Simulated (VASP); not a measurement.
Write the native input for VASP 6.6.1 that does the following.

* Task: single point
* Functional: BLYP
* Potentials or basis: VASP PAW PBE potentials, release 64 (In_d)
* Cutoff: 520 eV
* k mesh: 18 × 18 × 21
* Occupations: fermi-dirac, width 0.1 eV
* Spin: no spin polarisation
* Dipole correction: no
* Further INCAR settings: ALGO = Normal; EDIFF = 1e-06; NBANDS = 12

The structure of In lies in POSCAR:

```
In
1.0
   -1.7521173856      1.7874743823      2.7753618255
    1.7874743823     -1.7521173856      2.7753618255
    1.7546303229      1.7546303229     -2.7521287183
In
1
Direct
    0.0000000000      0.0000000000      0.0000000000
```

These files were run (other wordings do the same):

INCAR

```
SYSTEM = In
PREC     = Accurate       ! precision mode
ENCUT    = 520            ! plane-wave cutoff, eV
EDIFF    = 1E-6           ! SCF threshold, eV
ISMEAR   = -1             ! smearing method
SIGMA    = 0.1            ! smearing width, eV
LREAL    = .FALSE.        ! projectors in reciprocal space
LASPH    = .TRUE.         ! aspherical terms in the spheres
NELM     = 100            ! most SCF steps
ALGO     = Normal         ! electronic algorithm
ISIF     = 2              ! what is computed and relaxed
LWAVE    = .FALSE.        ! write WAVECAR
LCHARG   = .FALSE.        ! write CHGCAR
GGA      = B5             ! functional
ALDAX    = 1.0          
AGGAX    = 1.0          
AGGAC    = 1.0          
ALDAC    = 0.0          
NBANDS   = 12             ! bands
```

KPOINTS

```
regular mesh
0
G
  18 18 21
  0 0 0
```

Potentials or basis: VASP PAW PBE potentials, release 64 (In_d).

Command:

```console
$ cat potpaw_PBE.64/In_d/POTCAR > POTCAR
$ mpirun -np 1 vasp_std > vasp.out
```

Results of the run:

* Pressure: -1.9 GPa
* Band gap on the k mesh: zero (an odd number of electrons rules out a gap without spin polarisation)

Caveat: the PAW data sets were made with another functional, which shifts forces and pressure a little; spin-orbit coupling is left out, which moves the levels of the heavy elements.

It took 3.9 min on 1 thread of Intel(R) Xeon(R) 6975P-C (Granite Rapids), with other jobs on the host, peak memory 0.75 GiB.
